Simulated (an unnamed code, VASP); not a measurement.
One calculation of YN, two programs

Contents of INCAR:

```
PREC = Accurate
ENCUT = 600
EDIFF = 1E-7
ISMEAR = 0
SIGMA = 0.1
LREAL = False
LASPH = True
NELM = 120
ALGO = Normal
ISIF = 3
LWAVE = False
LCHARG = False
IBRION = 2
NSW = 100
EDIFFG = -0.002
GGA_COMPAT = False
NELMIN = 4
```

File KPOINTS:

```
regular mesh
0
Gamma
  16 16 16
```

File POSCAR:

```
YN
1.0
    0.0000000000      2.4100689741      2.4100689741
    2.4100689741      0.0000000000      2.4100689741
    2.4100689741      2.4100689741      0.0000000000
Y N
1 1
Direct
    0.0000000000      0.0000000000      0.0000000000
    0.5000000000      0.5000000000      0.5000000000
```

Input for the unnamed code:

```yaml
crystal:
  lattice:
    - [0.0, 2.4100689741, 2.4100689741]
    - [2.4100689741, 0.0, 2.4100689741]
    - [2.4100689741, 2.4100689741, 0.0]
  atoms:
    - { symbol: "Y", position: [0.0, 0.0, 0.0] }
    - { symbol: "N", position: [0.5, 0.5, 0.5] }
basis:
  ecutwfc: 420
kpoints:
  mp_grid: { grid: [16, 16, 16] }
hamiltonian:
  xc: lda
  pseudopotentials: { kind: paw, paw: { folder: soft_1 } }
scf:
  occupations: { method: gaussian, width: 0.1 }
output:
  forces: true
  stress: true
  eigenvalues: true
relax:
  adjacent_minimum: "off"
  f_tol: 0.002
  max_steps: 80
  cell: { stress_tol: 0.02 }
```

Alike in both runs: task relaxation of cell and atoms; functional LDA; k mesh 16 × 16 × 16; occupations gaussian, width 0.1 eV; no spin polarisation.

|  | VASP | unnamed code |
| --- | --- | --- |
| version | VASP 6.6.1 | unnamed code |
| potentials or method | VASP PAW LDA potentials, release 64 (Y_sv, N), cutoff 600 eV | scalar-relativistic, plane waves, PAW |
| valence electrons in the cell | 16 | 16 |

|  | VASP | unnamed code | unnamed code less VASP |
| --- | --- | --- | --- |
| relaxed volume (Å³/atom) | 14.00 | 14.00 | -0.008 |
| relaxed cell length with the largest relative difference (Å) | 3.409 | 3.408 | -0.0006 |

LDA's correlation is that of Perdew and Zunger in VASP and of Perdew and Wang (1992) in the unnamed code.

How long it took:

- unnamed code: 4.1 s of wall time on 2 threads of an AMD EPYC 7R13 (Zen 3), started by `dft run input.yaml --threads 2 --pin off --max-ram 22528MiB --backend cpu --events-out ev --progress --plain --runs-dir out`.

Each run was timed once on a shared host, so it is rough. The unnamed code's time covers its whole relaxation, of 4 steps. The unnamed code was a development build.
